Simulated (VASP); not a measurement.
# Al32C (a cell with a defect) in VASP: single point with PBE+D3(BJ)

Aim: the single point of Al32C (a cell with a defect) with PBE+D3(BJ).

All numbers are computed with VASP 6.6.1; they aren't measurements. Logs are shortened: lines on timing, memory, paths and dates and some standing lists are left out, and cuts for length are marked.

## 1. The cell of the first run

The cell holds a defect, 33 atoms: a = 8.100 Å, b = 8.100 Å, c = 8.100 Å, α = 90.00°, β = 90.00°, γ = 90.00°.

## 2. Single point, PBE+D3(BJ)

Contents of INCAR:

```
PREC = Accurate ; ENCUT = 520
EDIFF = 1E-6 ; ISMEAR = 0
SIGMA = 0.1 ; LREAL = Auto
LASPH = T ; NELM = 120
ALGO = Normal ; ISIF = 2
LWAVE = F ; LCHARG = T
GGA = PE ; IVDW = 12
LELF = T ; LVHAR = T
NBANDS = 72 ; GGA_COMPAT = F
```

Contents of KPOINTS:

```
regular mesh
0
Gamma
  3 3 3
```

Contents of POSCAR:

```
Al32C
1.0
    8.1000000000      0.0000000000      0.0000000000
    0.0000000000      8.1000000000      0.0000000000
    0.0000000000      0.0000000000      8.1000000000
Al C
32 1
Direct
    0.5002092593      0.0006820988      0.0001549383
    0.7479301235      0.2501202469      0.0001609877
    0.7469609877     -0.0030814815      0.2469296296
    0.0001822222     -0.0021255556      0.0001580247
    0.2524874074      0.2501125926      0.0001460494
    0.5002086420      0.4995646914      0.0001541975
    0.7507635802      0.7501371605      0.0001556790
    0.2534385185     -0.0031774074      0.2468327160
    0.5002140741      0.2501190123      0.2478797531
    0.7468945679      0.5033437037      0.2468651852
    0.5002130864     -0.0021349383      0.5001348148
    0.7414501235      0.2501481481      0.5001680247
    0.7468858025     -0.0031537037      0.7533676543
    0.0001746914      0.5023983951      0.0001481481
    0.2496140741      0.7501362963      0.0001549383
    0.0002239506      0.2501469136      0.2413458025
    0.2534956790      0.5034300000      0.2467612346
    0.5002095062      0.7501365432      0.2507022222
    0.0002233333     -0.0086902469      0.5001660494
    0.2593087654      0.2501401235      0.5001591358
    0.5002002469      0.5024070370      0.5001291358
    0.7479328395      0.7501418519      0.5001365432
    0.2535027160     -0.0032571605      0.7534532099
    0.5001995062      0.2501133333      0.7524290123
    0.7468137037      0.5034097531      0.7534260494
    0.0001828395      0.7501398765      0.2478918519
    0.0002150617      0.5091974074      0.5001593827
    0.2524850617      0.7501285185      0.5001280247
    0.0002149383      0.2501402469      0.7592270370
    0.2535553086      0.5034932099      0.7535082716
    0.5002088889      0.7501358025      0.7495777778
    0.0001743210      0.7501298765      0.7524180247
    0.0004850617      0.2503261728      0.5003679012
```

Potentials or basis: VASP PAW PBE potentials, release 64 (Al, C).

Run with:

```sh
$ cat potpaw_PBE.64/Al/POTCAR potpaw_PBE.64/C/POTCAR > POTCAR
$ mpirun -np 1 vasp_std > vasp.out
```

OUTCAR:

```text
PREC = Accurate
   ENCUT = 520
   EDIFF = 1E-6
   ISMEAR = 0
   LREAL = Auto
   LASPH = T
   NELM = 120
   ISIF = 2
   GGA = PE
   IVDW = 12
 IVDW          = 12

 ion  position               nearest neighbor table
   1  0.500  0.001  0.000-  23 2.83   8 2.83  13 2.83   3 2.83   5 2.85  24 2.85   2 2.85   9 2.85
                            18 2.87   7 2.87  31 2.87  15 2.87
   2  0.748  0.250  0.000-  29 2.83  16 2.83   9 2.84  24 2.84   1 2.85   6 2.85  10 2.86   3 2.86
                            25 2.86  13 2.86   4 2.89  14 2.89
   3  0.747  0.997  0.247-   1 2.83  18 2.83   7 2.83   9 2.86  11 2.86   2 2.86  22 2.86   4 2.86
                            26 2.86  12 2.90  16 2.90  19 2.90
   4  0.000  0.998  0.000-  29 2.83  16 2.83  26 2.84  32 2.84   7 2.85  15 2.85   8 2.86   3 2.86
                            23 2.86  13 2.86   2 2.89   5 2.89
   5  0.252  0.250  0.000-  29 2.83  16 2.83  24 2.84   9 2.84   1 2.85   6 2.85  17 2.86   8 2.86
                            30 2.86  23 2.86   4 2.89  14 2.89
   6  0.500  0.500  0.000-  30 2.83  17 2.83  25 2.83  10 2.83   2 2.85   9 2.85   5 2.85  24 2.85
                            18 2.87   7 2.87  31 2.87  15 2.87
   7  0.751  0.750  0.000-  25 2.83  13 2.83  10 2.83   3 2.83  32 2.85  14 2.85  26 2.85   4 2.85
                             1 2.87  18 2.87   6 2.87  31 2.87
   8  0.253  0.997  0.247-  15 2.83   1 2.83  18 2.83   4 2.86  26 2.86   5 2.86  28 2.86   9 2.86
                            11 2.86  16 2.90  19 2.90  20 2.90
   9  0.500  0.250  0.248-  20 2.83  12 2.83   2 2.84   5 2.84   1 2.85   6 2.85  10 2.86   3 2.86
[... 32 lines left out ...]
                            14 2.86  12 2.90  27 2.90  29 2.90
  26  0.000  0.750  0.248-  27 2.83  19 2.83   4 2.84  14 2.84   7 2.85  15 2.85   8 2.86   3 2.86
                            17 2.86  10 2.86  22 2.89  28 2.89
  27  0.000  0.509  0.500-  33 2.10  32 2.83  28 2.83  26 2.83  22 2.83  10 2.90  25 2.90  17 2.90
                            30 2.90  12 2.97  16 2.97  29 2.97  20 2.97
  28  0.252  0.750  0.500-  27 2.83  19 2.83  21 2.84  11 2.84  18 2.85  31 2.85  23 2.86   8 2.86
                            30 2.86  17 2.86  26 2.89  32 2.89
  29  0.000  0.250  0.759-  33 2.10  14 2.83   5 2.83   4 2.83   2 2.83  13 2.90  25 2.90  23 2.90
                            30 2.90  12 2.97  19 2.97  27 2.97  20 2.97
  30  0.254  0.503  0.754-  15 2.83  31 2.83   6 2.83  28 2.86  32 2.86   5 2.86  14 2.86  24 2.86
                            21 2.86  27 2.90  29 2.90  20 2.90
  31  0.500  0.750  0.750-  30 2.83  23 2.83  25 2.83  13 2.83  22 2.85  11 2.85  28 2.85  21 2.85
                             1 2.87   7 2.87   6 2.87  15 2.87
  32  0.000  0.750  0.752-  27 2.83  19 2.83  14 2.84   4 2.84   7 2.85  15 2.85  23 2.86  13 2.86
                            30 2.86  25 2.86  22 2.89  28 2.89
  33  0.000  0.250  0.500-  20 2.10  29 2.10  27 2.10  19 2.10  16 2.10  12 2.10

  LATTYP: Found a simple cubic cell.
 ALAT       =     8.1000000000

  Lattice vectors:

 A1 = (   8.1000000000,   0.0000000000,   0.0000000000)
 A2 = (   0.0000000000,   8.1000000000,   0.0000000000)
 A3 = (   0.0000000000,   0.0000000000,   8.1000000000)

Analysis of symmetry for initial positions (statically):
=====================================================================
 Subroutine PRICEL returns:
 Original cell was already a primitive cell.

 Routine SETGRP: Setting up the symmetry group for a
 simple cubic supercell.

 Subroutine GETGRP returns: Found  1 space group operations
 (whereof  1 operations were pure point group operations)
 out of a pool of 48 trial point group operations.

The static configuration has the point symmetry C_1 .

Analysis of symmetry for dynamics (positions and initial velocities):
=====================================================================
 Subroutine PRICEL returns:
 Original cell was already a primitive cell.

 Routine SETGRP: Setting up the symmetry group for a
 simple cubic supercell.

 Subroutine GETGRP returns: Found  1 space group operations
 (whereof  1 operations were pure point group operations)
 out of a pool of 48 trial point group operations.

The dynamic configuration has the point symmetry C_1 .

 Subroutine INISYM returns: Found  1 space group operations
 (whereof  1 operations are pure point group operations),
 and found     1 'primitive' translations

----------------------------------------------------------------------------------------

                                     Primitive cell

  volume of cell :     531.4410

  direct lattice vectors                    reciprocal lattice vectors
     8.100000000  0.000000000  0.000000000     0.123456790  0.000000000  0.000000000
     0.000000000  8.100000000  0.000000000     0.000000000  0.123456790  0.000000000
[... 93 lines left out ...]

  Shift w.r.t. Gamma in fractional coordinates (k-lattice)
     0.000000000  0.000000000  0.000000000

 Subroutine IBZKPT returns following result:
 ===========================================

 Found     14 irreducible k-points:

 Following reciprocal coordinates:
            Coordinates               Weight
  0.000000  0.000000  0.000000      1.000000
  0.333333  0.000000  0.000000      2.000000
  0.000000  0.333333  0.000000      2.000000
  0.000000  0.000000  0.333333      2.000000
  0.333333  0.333333  0.000000      2.000000
  0.000000  0.333333  0.333333      2.000000
  0.333333  0.000000  0.333333      2.000000
 -0.333333  0.333333  0.000000      2.000000
 -0.333333  0.000000  0.333333      2.000000
  0.000000 -0.333333  0.333333      2.000000
  0.333333  0.333333  0.333333      2.000000
 -0.333333  0.333333  0.333333      2.000000
 -0.333333 -0.333333  0.333333      2.000000
  0.333333 -0.333333  0.333333      2.000000
   k-points           NKPTS =     14   k-points in BZ     NKDIM =     14   number of bands    NBANDS=     72
   number of dos      NEDOS =    301   number of ions     NIONS =     33
   total plane-waves  NPLWV = 216000
   dimension x,y,z NGX =    60 NGY =   60 NGZ =   60
   dimension x,y,z NGXF=   120 NGYF=  120 NGZF=  120
   ions per type =              32   1
   NGX,Y,Z   is equivalent  to a cutoff of  12.31, 12.31, 12.31 a.u.
   NGXF,Y,Z  is equivalent  to a cutoff of  24.63, 24.63, 24.63 a.u.
 SYSTEM =  unknown system
   PREC   = accura    normal or accurate (medium, high low for compatibility)
   ISTART =      0    job   : 0-new  1-cont  2-samecut
   ICHARG =      2    charge: 1-file 2-atom 10-const
   ISPIN  =      1    spin polarized calculation?
   LNONCOLLINEAR =      F non collinear calculations
   LSORBIT =      F    spin-orbit coupling
   LASPH  =      T    aspherical Exc in radial PAW
   ENCUT  =  520.0 eV  38.22 Ry    6.18 a.u.  15.06 15.06 15.06*2*pi/ulx,y,z
   NELM   =    120;   NELMIN=  2; NELMDL= -5     # of ELM steps
   EDIFF  = 0.1E-05   stopping-criterion for ELM
   LREAL  =      T    real-space projection
   EDIFFG = 0.1E-04   stopping-criterion for IOM
   NSW    =      0    number of steps for IOM
   IBRION =     -1    ionic relax: 0-MD 1-quasi-New 2-CG
   NFREE  =      0    steps in history (QN), initial steepest desc. (CG)
   ISIF   =      2    stress and relaxation
   ISYM   =      2    0-nonsym 1-usesym 2-fastsym
   POTIM  = 0.5000    time-step for ionic-motion
   TEBEG  =    0.0;   TEEND  =   0.0 temperature during run
   PSTRESS=    0.0 pullay stress
   NELECT =     100.0000    total number of electrons
   NUPDOWN=      -1.0000    fix difference up-down
   EMIN   =  10.00;   EMAX   =-10.00  energy-range for DOS
   EFERMI =   0.00;   METHOD = LEGACY
   ISMEAR =     0;   SIGMA  =   0.10  broadening in eV -4-tet -1-fermi 0-gaus
   EFERMI_NEDOS =   21; number of points for ismear=-14 and -15
   IALGO  =     38    algorithm
   IMIX   =      4    mixing-type and parameters
     AMIX     =   0.40;   BMIX     =  1.00
     AMIX_MAG =   1.60;   BMIX_MAG =  1.00
  volume/ion in A,a.u.               =      16.10       108.68
  Fermi-wavevector in a.u.,A,eV,Ry     =   0.938116  1.772782 11.973962  0.880061
  Thomas-Fermi vector in A             =   2.065295
   LORBIT       =      0    0 simple, 1 ext, 2 COOP (PROOUT), +10 PAW based schemes
   GGA     = PE    functional components
   LHFCALC =     F    Hartree Fock is set to
   AEXX    =    0.0000 exact exchange contribution
   IVDW    =    12    specifies the selected vdW correction
   LEPSILON=     F    determine dielectric tensor
   LRPA    =     F    only Hartree local field effects (RPA)
 non-spin polarized calculation
 Gauss-broadening in eV      SIGMA  =   0.10
  energy-cutoff  :      520.00
  volume of cell :      531.44
 maximum number of plane-waves:     14358
   NGX = 31   NGY = 31   NGZ = 31

 number of electron     100.0000001 magnetization

 Free energy of the ion-electron system (eV)
  ---------------------------------------------------
  ext. energy  EPLUGINS =         0.00000000
  ---------------------------------------------------
  free energy    TOTEN  =      -128.10091097 eV

  energy without entropy =     -128.03929391  energy(sigma->0) =     -128.07010244

 E-fermi :   8.0758     XC(G=0): -10.2425

 val. band max:        8.0348100503   @ k =   0.0000   0.3333   0.3333
 cond. band min:       8.0967388547   @ k =   0.3333   0.0000   0.0000
 fundamental gap:      0.0619288044
 Fermi energy:         8.0757721029

 k-point     1 :       0.0000    0.0000    0.0000
  band No.  band energies     occupation
      1      -4.9459      2.00000
      2      -2.7148      2.00000
      3      -0.9212      2.00000
      4      -0.9212      2.00000
      5      -0.9212      2.00000
      6      -0.8543      2.00000
[... 899 lines left out ...]
     61       9.7634      0.00000
     62       9.8546      0.00000
 [bands above 62 left out]

------------------------ aborting loop because EDIFF is reached ----------------------------------------

 Edisp (eV)  -10.98110

 E8    (eV) :    -4.8872

  FORCE on cell =-STRESS in cart. coord.  units (eV):
  Direction    XX          YY          ZZ          XY          YZ          ZX
  --------------------------------------------------------------------------------------
  -------------------------------------------------------------------------------------
  Total     -10.62632   -10.63210   -10.63183     0.00301     0.00334     0.00196
  in kB     -32.03601   -32.05343   -32.05262     0.00908     0.01007     0.00590
  external pressure =      -32.05 kB  Pullay stress =        0.00 kB

 VOLUME and BASIS-vectors are now :
 -----------------------------------------------------------------------------
  energy-cutoff  :      520.00
  volume of cell :      531.44
      direct lattice vectors                 reciprocal lattice vectors
     8.100000000  0.000000000  0.000000000     0.123456790  0.000000000  0.000000000
     0.000000000  8.100000000  0.000000000     0.000000000  0.123456790  0.000000000
     0.000000000  0.000000000  8.100000000     0.000000000  0.000000000  0.123456790

 POSITION                                       TOTAL-FORCE (eV/Angst)
 -----------------------------------------------------------------------------------
      4.05170      0.00553      0.00126         0.001981      0.005010      0.001666
      6.05823      2.02597      0.00130        -0.005635     -0.000348     -0.000686
      6.05038      8.07504      2.00013        -0.000377     -0.000540     -0.000507
      0.00148      8.08278      0.00128        -0.001043     -0.005415     -0.000574
      2.04515      2.02591      0.00118         0.005209      0.000298      0.000234
      4.05169      4.04647      0.00125         0.001483     -0.004567      0.001082
[... 25 lines left out ...]
      0.00141      6.07605      6.09459        -0.000074      0.000662      0.005362
      0.00393      2.02764      4.05298        -0.004317     -0.004720     -0.004322
 -----------------------------------------------------------------------------------
    total drift:                                0.011143      0.003736      0.005487

  FREE ENERGIE OF THE ION-ELECTRON SYSTEM (eV)
  ---------------------------------------------------
  free  energy   TOTEN  =      -139.0820087038 eV

  energy  without entropy=     -139.0203916446  energy(sigma->0) =     -139.05120017
```

It took 13 min on 1 thread of Intel Xeon Platinum 8259CL at 2.50GHz (Skylake/Cascade Lake), shared host; peak memory 0.66 GiB.

What came out:

```yaml
Free_energy: -139.0820 eV
Pressure: -3.2 GPa
Largest_force: 0.010 eV/Å
Band_gap_on_the_k_mesh: zero (bands 50 and 51 overlap by 0.43 eV)
Dispersion_energy_per_atom: -0.333 eV
```

Forces in eV/Å, atoms in the order of the input:
```
Al   0.002  0.005  0.002
Al  -0.006  0.000 -0.001
Al   0.000 -0.001 -0.001
Al  -0.001 -0.005 -0.001
Al   0.005  0.000  0.000
Al   0.001 -0.005  0.001
Al   0.005  0.002  0.002
Al   0.001  0.002  0.002
Al  -0.001 -0.001 -0.005
Al   0.001  0.001  0.000
Al  -0.001 -0.005  0.000
Al  -0.009  0.002  0.002
Al   0.001  0.000  0.001
Al   0.000  0.006  0.000
Al  -0.003  0.001  0.001
Al   0.002  0.001 -0.008
Al   0.000  0.000  0.001
Al   0.002  0.002  0.005
Al   0.002 -0.007  0.001
Al   0.000  0.000  0.000
Al   0.000  0.005  0.000
Al  -0.006  0.000 -0.001
Al  -0.001  0.001  0.000
Al   0.000  0.000  0.005
Al   0.002  0.000  0.000
Al  -0.001  0.000 -0.006
Al   0.001  0.001  0.001
Al   0.005  0.000  0.000
Al   0.001  0.000  0.001
Al  -0.002 -0.001 -0.001
Al   0.002  0.001 -0.004
Al   0.000  0.001  0.005
C   -0.004 -0.005 -0.004
```

Levels at points of the mesh, in eV from the Fermi level:
```csv
k point,band 47,band 48,band 49,band 50,band 51,band 52,band 53,band 54
"(0.00, 0.00, 0.00)",0.07,0.07,0.14,0.14,0.14,0.15,0.15,0.15
```

The gap in the log of VASP goes by the Fermi energy; the results here count the filled bands.